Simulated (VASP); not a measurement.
YN (e600), 2 atoms in the cell. The structure is tetragonal, space group I4/mmm (No. 139). Conventional cell: a = 3.469 Å, b = 3.469 Å, c = 4.828 Å, α = 90.00°, β = 90.00°, γ = 90.00°. Within 3.2 Å of Y (site symmetry 4/mmm) lie 6 N at 2.41 to 2.45 Å. N (site symmetry 4/mmm) has 6 Y at 2.41 to 2.45 Å within 3.2 Å.  This cell differs from its parent crystal: strained cell.

| Quantity | Value |
| --- | --- |
| Program | VASP 6.6.1 |
| Task | single point |
| Functional | PBEsol |
| Potentials or basis | VASP PAW PBE potentials, release 64 (Y_sv, N) |
| Cutoff | 600 eV |
| k mesh | 10 × 10 × 10 |
| Occupations | gaussian, width 0.01 eV |
| Spin | no spin polarisation |
| Dipole correction | no |
| Further INCAR settings | ALGO = Normal; EDIFF = 1e-06; NBANDS = 15 |

Potentials or basis: VASP PAW PBE potentials, release 64 (Y_sv, N).

Command:

```console
$ cat potpaw_PBE.64/Y_sv/POTCAR potpaw_PBE.64/N/POTCAR > POTCAR
$ mpirun -np 1 vasp_std > vasp.out
```

Hardware: 1 thread of AMD EPYC 7R13, on a shared host.

Estimate the wall time of this run.

It took 76 s on 1 thread of AMD EPYC 7R13, on a shared host, peak memory 0.19 GiB. Counts: scf iterations 14, k points 102.
